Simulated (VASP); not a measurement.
# C in VASP: further runs

C is run at these levels: LDA; tasks: electric field gradients.

Program: VASP 6.6.1. These are calculated values, not measurements. Logs are shortened: lines on timing, memory, paths and dates and some standing lists are left out, and cuts for length are marked.

## 1. The cell of the first run

Symmetry: Fd-3m, No. 227, cubic system. The conventional cell has a = 3.637 Å, b = 3.637 Å, c = 3.637 Å, α = 90.00°, β = 90.00°, γ = 90.00°. Within 2.1 Å of C (site symmetry -43m) lie 4 C at 1.57 Å.

## 2. Electric field gradients, LDA (6.01 Å³/atom)

INCAR

```
PREC = Accurate
ENCUT = 520
EDIFF = 1E-8
ISMEAR = -1
SIGMA = 0.03
LREAL = False
LASPH = True
NELM = 120
ALGO = Normal
ISIF = 2
LWAVE = False
LCHARG = False
GGA = CA
LEFG = True
NBANDS = 11
GGA_COMPAT = False
```

KPOINTS

```
regular mesh
0
Gamma
  16 16 16
```

POSCAR

```
C
1.0
    0.0000000000      1.8183775075      1.8183775075
    1.8183775075      0.0000000000      1.8183775075
    1.8183775075      1.8183775075      0.0000000000
C
2
Direct
    0.5000000000      0.5000000000      0.5000000000
    0.7500000000      0.7500000000      0.7500000000
```

Potentials or basis: VASP PAW LDA potentials, release 64 (C).

On the command line:

```console
cat potpaw_LDA.64/C/POTCAR > POTCAR
mpirun -np 1 vasp_std > vasp.out
```

OUTCAR:

```text
PREC = Accurate
   ENCUT = 520
   EDIFF = 1E-8
   ISMEAR = -1
   LREAL = False
   LASPH = True
   NELM = 120
   ISIF = 2
   GGA = CA

 ion  position               nearest neighbor table
   1  0.500  0.500  0.500-   2 1.57   2 1.57   2 1.57   2 1.57
   2  0.750  0.750  0.750-   1 1.57   1 1.57   1 1.57   1 1.57

  LATTYP: Found a face centered cubic cell.
 ALAT       =     3.6367550150

  Lattice vectors:

 A1 = (   0.0000000000,   1.8183775075,   1.8183775075)
 A2 = (   1.8183775075,   0.0000000000,   1.8183775075)
 A3 = (   1.8183775075,   1.8183775075,   0.0000000000)

Analysis of symmetry for initial positions (statically):
=====================================================================
 Subroutine PRICEL returns:
 Original cell was already a primitive cell.

 Routine SETGRP: Setting up the symmetry group for a
 face centered cubic supercell.

 Subroutine GETGRP returns: Found 48 space group operations
 (whereof 24 operations were pure point group operations)
 out of a pool of 48 trial point group operations.

The static configuration has the point symmetry T_d .
 The point group associated with its full space group is O_h .

Analysis of symmetry for dynamics (positions and initial velocities):
=====================================================================
 Subroutine PRICEL returns:
 Original cell was already a primitive cell.

 Routine SETGRP: Setting up the symmetry group for a
 face centered cubic supercell.

 Subroutine GETGRP returns: Found 48 space group operations
 (whereof 24 operations were pure point group operations)
 out of a pool of 48 trial point group operations.

The dynamic configuration has the point symmetry T_d .
 The point group associated with its full space group is O_h .

 Subroutine INISYM returns: Found 48 space group operations
 (whereof 24 operations are pure point group operations),
 and found     1 'primitive' translations

----------------------------------------------------------------------------------------

                                     Primitive cell

  volume of cell :      12.0249

  direct lattice vectors                    reciprocal lattice vectors
     0.000000000  1.818377507  1.818377507    -0.274970405  0.274970405  0.274970405
     1.818377507  0.000000000  1.818377507     0.274970405 -0.274970405  0.274970405
     1.818377507  1.818377507  0.000000000     0.274970405  0.274970405 -0.274970405

  length of vectors
     2.571574133  2.571574133  2.571574133     0.476262712  0.476262712  0.476262712

  position of ions in fractional coordinates (direct lattice)
     0.500000000  0.500000000  0.500000000
     0.750000000  0.750000000  0.750000000

  ion indices of the primitive-cell ions
   primitive index   ion index
                 1           1
                 2           2

----------------------------------------------------------------------------------------

 KPOINTS: regular mesh

Automatic generation of k-mesh.
 Grid dimensions read from file:
 generate k-points for:   16   16   16

 Generating k-lattice:

  Cartesian coordinates                     Fractional coordinates (reciprocal lattice)
    -0.017185650  0.017185650  0.017185650     0.062500000  0.000000000  0.000000000
     0.017185650 -0.017185650  0.017185650     0.000000000  0.062500000  0.000000000
     0.017185650  0.017185650 -0.017185650     0.000000000  0.000000000  0.062500000

  Length of vectors
     0.029766420  0.029766420  0.029766420

  Shift w.r.t. Gamma in fractional coordinates (k-lattice)
     0.000000000  0.000000000  0.000000000

 Subroutine IBZKPT returns following result:
 ===========================================

 Found    145 irreducible k-points:

 Following reciprocal coordinates:
            Coordinates               Weight
  0.000000  0.000000  0.000000      1.000000
  0.062500  0.000000  0.000000      8.000000
  0.125000  0.000000  0.000000      8.000000
  0.187500  0.000000  0.000000      8.000000
  0.250000  0.000000  0.000000      8.000000
  0.312500  0.000000  0.000000      8.000000
[... 16 lines left out ...]
 -0.125000  0.062500  0.000000     24.000000
 -0.062500  0.062500  0.000000     12.000000
 [... further k-points ...]
   k-points           NKPTS =    145   k-points in BZ     NKDIM =    145   number of bands    NBANDS=     11
   number of dos      NEDOS =    301   number of ions     NIONS =      2
   total plane-waves  NPLWV =   8000
   dimension x,y,z NGX =    20 NGY =   20 NGZ =   20
   dimension x,y,z NGXF=    40 NGYF=   40 NGZF=   40
   ions per type =               2
   NGX,Y,Z   is equivalent  to a cutoff of  12.93, 12.93, 12.93 a.u.
   NGXF,Y,Z  is equivalent  to a cutoff of  25.86, 25.86, 25.86 a.u.
 SYSTEM =  unknown system
   PREC   = accura    normal or accurate (medium, high low for compatibility)
   ISTART =      0    job   : 0-new  1-cont  2-samecut
   ICHARG =      2    charge: 1-file 2-atom 10-const
   ISPIN  =      1    spin polarized calculation?
   LNONCOLLINEAR =      F non collinear calculations
   LSORBIT =      F    spin-orbit coupling
   LASPH  =      T    aspherical Exc in radial PAW
   ENCUT  =  520.0 eV  38.22 Ry    6.18 a.u.   4.78  4.78  4.78*2*pi/ulx,y,z
   NELM   =    120;   NELMIN=  2; NELMDL= -5     # of ELM steps
   EDIFF  = 0.1E-07   stopping-criterion for ELM
   LREAL  =      F    real-space projection
   EDIFFG = 0.1E-06   stopping-criterion for IOM
   NSW    =      0    number of steps for IOM
   IBRION =     -1    ionic relax: 0-MD 1-quasi-New 2-CG
   NFREE  =      0    steps in history (QN), initial steepest desc. (CG)
   ISIF   =      2    stress and relaxation
   ISYM   =      2    0-nonsym 1-usesym 2-fastsym
   POTIM  = 0.5000    time-step for ionic-motion
   TEBEG  =    0.0;   TEEND  =   0.0 temperature during run
   PSTRESS=    0.0 pullay stress
   NELECT =       8.0000    total number of electrons
   NUPDOWN=      -1.0000    fix difference up-down
   EMIN   =  10.00;   EMAX   =-10.00  energy-range for DOS
   EFERMI =   0.00;   METHOD = LEGACY
   ISMEAR =    -1;   SIGMA  =   0.03  broadening in eV -4-tet -1-fermi 0-gaus
   EFERMI_NEDOS =   21; number of points for ismear=-14 and -15
   IALGO  =     38    algorithm
   IMIX   =      4    mixing-type and parameters
     AMIX     =   0.40;   BMIX     =  1.00
     AMIX_MAG =   1.60;   BMIX_MAG =  1.00
  volume/ion in A,a.u.               =       6.01        40.57
  Fermi-wavevector in a.u.,A,eV,Ry     =   1.429149  2.700700 27.789440  2.042466
  Thomas-Fermi vector in A             =   2.549134
   LORBIT       =      0    0 simple, 1 ext, 2 COOP (PROOUT), +10 PAW based schemes
   GGA     = CA    functional components
   LHFCALC =     F    Hartree Fock is set to
   AEXX    =    0.0000 exact exchange contribution
   IVDW    =     0    specifies the selected vdW correction
   LEPSILON=     F    determine dielectric tensor
   LRPA    =     F    only Hartree local field effects (RPA)
 non-spin polarized calculation
  energy-cutoff  :      520.00
  volume of cell :       12.02
 maximum number of plane-waves:       332
   NGX =  9   NGY =  9   NGZ =  9

 number of electron       8.0000002 magnetization

 Free energy of the ion-electron system (eV)
  ---------------------------------------------------
  ext. energy  EPLUGINS =         0.00000000
  ---------------------------------------------------
  free energy    TOTEN  =       -20.13779886 eV

  energy without entropy =      -20.13779886  energy(sigma->0) =      -20.13779886

 E-fermi :   9.5372     XC(G=0): -13.2196

 val. band max:        8.8885770053   @ k =   0.0000   0.0000   0.0000
 cond. band min:      12.8505894089   @ k =   0.3750   0.3750   0.0000
 fundamental gap:      3.9620124036
 Fermi energy:         9.5371893285

 k-point     1 :       0.0000    0.0000    0.0000
  band No.  band energies     occupation
      1     -11.6685      2.00000
      2       8.8886      2.00000
      3       8.8886      2.00000
      4       8.8886      2.00000
      5      14.2675      0.00000
      6      14.2675      0.00000
      7      14.2675      0.00000
      8      21.1395      0.00000
      9      27.1468      0.00000
     10      34.8776      0.00000
     11      34.8776      0.00000
[... 309 lines left out ...]
 k-point    24 :      -0.0625    0.0625    0.0000
  band No.  band energies     occupation
      1     -11.3917      2.00000
      2       7.5409      2.00000
      3       7.8866      2.00000
      4       8.7179      2.00000
      5      14.5434      0.00000
      6      15.0136      0.00000
      7      15.2948      0.00000
      8      21.3723      0.00000
      9      27.5947      0.00000
     10      31.5082      0.00000
     11      32.6643      0.00000

 [... further k-points ...]
[... 5 lines left out ...]
  --------------------------------------------------------------------------------------
  -------------------------------------------------------------------------------------
  Total       -2.5346796     -2.5346796     -2.5346796      0.0000000      0.0000000     -0.0000000
  in kB     -337.7159026   -337.7159026   -337.7159026      0.0000000      0.0000000     -0.0000000
  external PRESSURE =    -337.7159026 kB  Pullay stress =       0.0000000 kB

 VOLUME and BASIS-vectors are now :
 -----------------------------------------------------------------------------
  energy-cutoff  :      520.00
  volume of cell :       12.02
      direct lattice vectors                 reciprocal lattice vectors
     0.000000000  1.818377507  1.818377507    -0.274970405  0.274970405  0.274970405
     1.818377507  0.000000000  1.818377507     0.274970405 -0.274970405  0.274970405
     1.818377507  1.818377507  0.000000000     0.274970405  0.274970405 -0.274970405

 POSITION                                       TOTAL-FORCE (eV/Angst)
 -----------------------------------------------------------------------------------
      1.81838      1.81838      1.81838         0.000000      0.000000      0.000000
      2.72757      2.72757      2.72757        -0.000000     -0.000000     -0.000000
 -----------------------------------------------------------------------------------
    total drift:                                0.000000     -0.000000      0.000000

  FREE ENERGIE OF THE ION-ELECTRON SYSTEM (eV)
  ---------------------------------------------------
  free  energy   TOTEN  =       -20.1377988621 eV

  energy  without entropy=      -20.1377988621  energy(sigma->0) =      -20.13779886

 Electric field gradients (V/A^2)
---------------------------------------------------------------------
 ion       V_xx      V_yy      V_zz      V_xy      V_xz      V_yz
---------------------------------------------------------------------
   1       0.000    -0.000    -0.000     0.000     0.000     0.000
   2       0.000    -0.000    -0.000     0.000     0.000     0.000
---------------------------------------------------------------------

 Electric field gradients after diagonalization (V/A^2)
 (convention: |V_zz| > |V_xx| > |V_yy|)
----------------------------------------------------------------------
 ion       V_xx      V_yy      V_zz     asymmetry (V_yy - V_xx)/ V_zz
----------------------------------------------------------------------
   1      -0.000    -0.000     0.000       0.000
   2      -0.000    -0.000     0.000       0.000
----------------------------------------------------------------------

           NMR quadrupolar parameters

 Cq : quadrupolar parameter    Cq=e*Q*V_zz/h
 eta: asymmetry parameters     (V_yy - V_xx)/ V_zz
 Q  : nuclear electric quadrupole moment in mb (millibarn)
----------------------------------------------------------------------
 ion       Cq(MHz)       eta       Q (mb)
----------------------------------------------------------------------
   1       0.000       0.000       1.000
   2       0.000       0.000       1.000
----------------------------------------------------------------------
```

Run time: 15 s. Hardware: 1 thread of Intel Xeon (Emerald Rapids), shared host; peak memory 0.12 GiB.

What came out:

* Free energy: -20.1378 eV
* Pressure: -33.8 GPa
* Band gap on the k mesh: 3.96 eV (least direct gap 5.38 eV)
* Largest electric field gradient by atom: under 0.05 V/Å² on every atom

Caveat: the cell stands under tension. A k mesh can miss the band edges.

## 3. Electric field gradients, LDA (5.45 Å³/atom)

This run uses another cell than the first one, of 5.45 Å³/atom.

INCAR

```
SYSTEM = C
PREC = Accurate ; ENCUT = 520
EDIFF = 1E-8 ; ISMEAR = -1
SIGMA = 0.03 ; LREAL = .FALSE.
LASPH = .TRUE. ; NELM = 120
ALGO = Normal ; ISIF = 2
LWAVE = .FALSE. ; LCHARG = .FALSE.
GGA = CA ; LEFG = .TRUE.
NBANDS = 11 ; GGA_COMPAT = .FALSE.
```

KPOINTS

```
Automatic mesh
0
G
  16 16 16
  0 0 0
```

POSCAR

```
C
1.0
    0.0000000000      1.7592970453      1.7592970453
    1.7592970453      0.0000000000      1.7592970453
    1.7592970453      1.7592970453      0.0000000000
C
2
Direct
    0.5000000000      0.5000000000      0.5000000000
    0.7500000000      0.7500000000      0.7500000000
```

Potentials or basis: VASP PAW LDA potentials, release 64 (C).

On the command line:

```console
cat potpaw_LDA.64/C/POTCAR > POTCAR
mpirun -np 1 vasp_std > vasp.out
```

OUTCAR:

```text
SYSTEM = C
   PREC = Accurate
   ENCUT = 520
   EDIFF = 1E-8
   ISMEAR = -1
   LREAL = .FALSE.
   LASPH = .TRUE.
   NELM = 120
   ISIF = 2
   GGA = CA

 ion  position               nearest neighbor table
   1  0.500  0.500  0.500-   2 1.52   2 1.52   2 1.52   2 1.52
   2  0.750  0.750  0.750-   1 1.52   1 1.52   1 1.52   1 1.52

  LATTYP: Found a face centered cubic cell.
 ALAT       =     3.5185940906

  Lattice vectors:

 A1 = (   0.0000000000,   1.7592970453,   1.7592970453)
 A2 = (   1.7592970453,   0.0000000000,   1.7592970453)
 A3 = (   1.7592970453,   1.7592970453,   0.0000000000)

Analysis of symmetry for initial positions (statically):
=====================================================================
 Subroutine PRICEL returns:
 Original cell was already a primitive cell.

 Routine SETGRP: Setting up the symmetry group for a
 face centered cubic supercell.

 Subroutine GETGRP returns: Found 48 space group operations
[... 524 lines left out ...]
  volume of cell :       10.89
      direct lattice vectors                 reciprocal lattice vectors
     0.000000000  1.759297045  1.759297045    -0.284204422  0.284204422  0.284204422
     1.759297045  0.000000000  1.759297045     0.284204422 -0.284204422  0.284204422
     1.759297045  1.759297045  0.000000000     0.284204422  0.284204422 -0.284204422

 POSITION                                       TOTAL-FORCE (eV/Angst)
 -----------------------------------------------------------------------------------
      1.75930      1.75930      1.75930         0.000000      0.000000      0.000000
      2.63895      2.63895      2.63895        -0.000000     -0.000000     -0.000000
 -----------------------------------------------------------------------------------
    total drift:                                0.000000     -0.000000      0.000000

  FREE ENERGIE OF THE ION-ELECTRON SYSTEM (eV)
  ---------------------------------------------------
  free  energy   TOTEN  =       -20.2416753069 eV

  energy  without entropy=      -20.2416753069  energy(sigma->0) =      -20.24167531

 Electric field gradients (V/A^2)
---------------------------------------------------------------------
 ion       V_xx      V_yy      V_zz      V_xy      V_xz      V_yz
---------------------------------------------------------------------
   1      -0.000    -0.000     0.000    -0.000    -0.000    -0.000
   2      -0.000    -0.000     0.000    -0.000    -0.000    -0.000
---------------------------------------------------------------------

 Electric field gradients after diagonalization (V/A^2)
 (convention: |V_zz| > |V_xx| > |V_yy|)
----------------------------------------------------------------------
 ion       V_xx      V_yy      V_zz     asymmetry (V_yy - V_xx)/ V_zz
----------------------------------------------------------------------
   1       0.000     0.000    -0.001       0.000
   2       0.000     0.000    -0.001       0.000
----------------------------------------------------------------------

           NMR quadrupolar parameters

 Cq : quadrupolar parameter    Cq=e*Q*V_zz/h
 eta: asymmetry parameters     (V_yy - V_xx)/ V_zz
 Q  : nuclear electric quadrupole moment in mb (millibarn)
----------------------------------------------------------------------
 ion       Cq(MHz)       eta       Q (mb)
----------------------------------------------------------------------
   1      -0.000       0.000       1.000
   2      -0.000       0.000       1.000
----------------------------------------------------------------------
```

OSZICAR:

```text
N       E                     dE             d eps       ncg     rms          rms(c)
DAV:   1    -0.140513892502E+01   -0.14051E+01   -0.48845E+03  3385   0.704E+02
DAV:   2    -0.207729686227E+02   -0.19368E+02   -0.18786E+02  4181   0.127E+02
DAV:   3    -0.211357089461E+02   -0.36274E+00   -0.36199E+00  3745   0.131E+01
DAV:   4    -0.211363211023E+02   -0.61216E-03   -0.61215E-03  3444   0.689E-01
DAV:   5    -0.211363218993E+02   -0.79705E-06   -0.79705E-06  3659   0.228E-02    0.600E+00
DAV:   6    -0.204722624269E+02    0.66406E+00   -0.35559E-01  3265   0.417E+00    0.349E+00
DAV:   7    -0.202417557749E+02    0.23051E+00   -0.42064E-01  3493   0.454E+00    0.779E-01
DAV:   8    -0.202416902884E+02    0.65486E-04   -0.10113E-02  3349   0.835E-01    0.297E-02
DAV:   9    -0.202416737546E+02    0.16534E-04   -0.38325E-05  3601   0.480E-02    0.211E-02
DAV:  10    -0.202416753828E+02   -0.16283E-05   -0.22317E-06  3481   0.124E-02    0.500E-03
DAV:  11    -0.202416753164E+02    0.66418E-07   -0.93994E-08  3564   0.231E-03    0.554E-04
DAV:  12    -0.202416753069E+02    0.95609E-08   -0.16403E-09  2060   0.372E-04
   1 F= -.20241675E+02 E0= -.20241675E+02  d E =-.138135E-12
```

stdout:

```text
POSCAR found type information on POSCAR C
 POSCAR found :  1 types and       2 ions
 scaLAPACK will be used
 LDA part: xc-table for (Slater(with rela. corr.)+CA(PZ))
 , standard interpolation
 POSCAR, INCAR and KPOINTS ok, starting setup
 FFT: planning ... GRIDC
 FFT: planning ... GRID_SOFT
 FFT: planning ... GRID
 WAVECAR not read
 entering main loop
ion   1

ion   2
```

Wall time 14 s (1 thread of Intel Xeon (Emerald Rapids), shared host); peak memory 0.12 GiB.

Results:

```yaml
Free_energy: -20.2417 eV
Pressure: 7.0 GPa
Band_gap_on_the_k_mesh: 4.20 eV (least direct gap 5.66 eV)
Largest_electric_field_gradient_by_atom: under 0.05 V/Å² on every atom
```

Caveat: the cell stands under pressure. A k mesh can miss the band edges.

(Continued in part 2 of 3.)
